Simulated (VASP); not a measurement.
Wanted: the native input for a VASP 6.6.1 run.

```
Task                   : single point
Functional             : PBEsol
Potentials or basis    : VASP PAW PBE potentials, release 64 (Ni)
Cutoff                 : 520 eV
k mesh                 : 6 × 6 × 4
Occupations            : gaussian, width 0.1 eV
Spin                   : collinear spin, ferromagnetic start
Starting moments       : [0.67, 0.67, 0.67, 0.67] μB
Dipole correction      : no
Further INCAR settings : ALGO = Normal; EDIFF = 1e-07; NBANDS = 32
```

The structure of Ni lies in POSCAR:

```
Ni
1.0
    1.7308866289     -1.7275634025      0.0000000000
    1.7308866289      1.7275634025      0.0000000000
    0.0000000000      0.0000000000      6.9312095647
Ni
4
Direct
    0.7500276198      0.2499723802      0.1249953276
    0.7499723802      0.2500276198      0.6249953276
    0.2499723802      0.7500276198      0.8750046724
    0.2500276198      0.7499723802      0.3750046724
```

These files were run (other wordings do the same):

INCAR

```
SYSTEM = Ni
PREC = Accurate
ENCUT = 520
EDIFF = 1E-7
ISMEAR = 0
SIGMA = 0.1
LREAL = .FALSE.
LASPH = .TRUE.
NELM = 150
ALGO = Normal
ISIF = 2
LWAVE = .FALSE.
LCHARG = .FALSE.
ISPIN = 2
MAGMOM = 0.67 0.67 0.67 0.67
LORBIT = 11
LMAXMIX = 4
GGA = PS
NBANDS = 32
```

KPOINTS

```
regular mesh
0
G
  6 6 4
  0 0 0
```

Potentials or basis: VASP PAW PBE potentials, release 64 (Ni).

The run is started by

```bash
$ cat potpaw_PBE.64/Ni/POTCAR > POTCAR
$ mpirun -np 1 vasp_std > vasp.out
```

Results of the run:

The pressure is 0.0 GPa. The net moment is 2.47 μB per cell. The site moments are Ni +0.62 μB and the valence electrons inside the program's atomic spheres are Ni 9.40.

Caveat: the k points lie up to 0.43 Å⁻¹ apart; the PAW data sets were made with another functional, which shifts forces and pressure a little.

Run time: 2.2 min on 1 thread of Oxide Virtual Turin-like Processor, on a shared host, peak memory 0.16 GiB.
